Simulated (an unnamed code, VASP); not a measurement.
## One calculation of CaF3, two programs

```
Ca F
1.0
    -1.89941    1.89941    3.22268
     1.89941   -1.89941    3.22268
     1.89941    1.89941   -3.22268
Ca F
1 3
Direct
  0.00000 0.00000 0.00000
  0.75000 0.25000 0.50000
  0.26316 0.75000 0.51316
  0.50000 0.50000 0.00000
```

Alike in both runs: task single point; functional LDA; k mesh 9 × 9 × 9; no spin polarisation.

|  | VASP | unnamed code |
| --- | --- | --- |
| version | VASP 6.6.1 | unnamed code |
| potentials or method | VASP PAW LDA potentials, release 64 (Ca_sv, F) | plane waves, PAW |
| plane-wave cutoff (eV) | 520 | 420 |
| occupations | fermi-dirac, width 0.1 eV | fermi-dirac |
| valence electrons in the cell | 31 | 31 |

The unnamed code gave:

| Property | Result |
| --- | --- |
| rms of the force components (eV/Å) | 0.012 |

Task: Estimate VASP's values.

Result: rms of the force components (eV/Å): 0.014.

LDA's correlation is that of Perdew and Zunger in VASP and of Perdew and Wang (1992) in the unnamed code. Atom by atom the forces differ by 0.002 eV/Å (rms over components).
